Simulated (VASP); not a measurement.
Wanted: the native input for a VASP 6.6.1 run.

```
Task                   : single point
Functional             : PBE
Dispersion             : D3(BJ)
Potentials or basis    : VASP PAW PBE potentials, release 64 (F, H)
Cutoff                 : 520 eV
k mesh                 : 4 × 4 × 1
Occupations            : gaussian, width 0.1 eV
Spin                   : no spin polarisation
Dipole correction      : yes
Further INCAR settings : ALGO = Normal; EDIFF = 1e-06; NBANDS = 11
```

The structure of FH lies in POSCAR:

```
HF
1.0
    5.5557316927      0.0000000000      0.0000000000
    0.0000000000      5.5557316927      0.0000000000
    0.0000000000      0.0000000000     23.8927433315
F H
1 1
Direct
   -0.2033481003      0.1862103998      0.6913826143
   -0.2723049510      0.2848374546      0.6632395955
```

One way to write it, as run:

INCAR

```
SYSTEM = HF
ALGO = Normal
DIPOL = 0.5 0.5 0.677
EDIFF = 1E-6
ENCUT = 520
GGA = PE
IDIPOL = 3
ISIF = 2
ISMEAR = 0
IVDW = 12
LASPH = .True.
LCHARG = .False.
LDIPOL = .True.
LREAL = .False.
LWAVE = .False.
NBANDS = 11
NELM = 100
PREC = Accurate
SIGMA = 0.1
```

KPOINTS

```
k-points
0
Gamma
  4 4 1
  0 0 0
```

Potentials or basis: VASP PAW PBE potentials, release 64 (F, H).

Run with:

```sh
$ cat potpaw_PBE.64/F/POTCAR potpaw_PBE.64/H/POTCAR > POTCAR
$ mpirun -np 1 vasp_std > vasp.out
```

Results of the run:

| Quantity | Value |
| --- | --- |
| Largest force | 0.597 eV/Å |
| Gap between the frontier levels | 7.79 eV |
| Dispersion energy per atom | -0.002 eV |

It took 110 s on 1 thread of Intel(R) Xeon(R) Platinum 8488C (Sapphire Rapids), with other jobs on the host, peak memory 0.65 GiB.
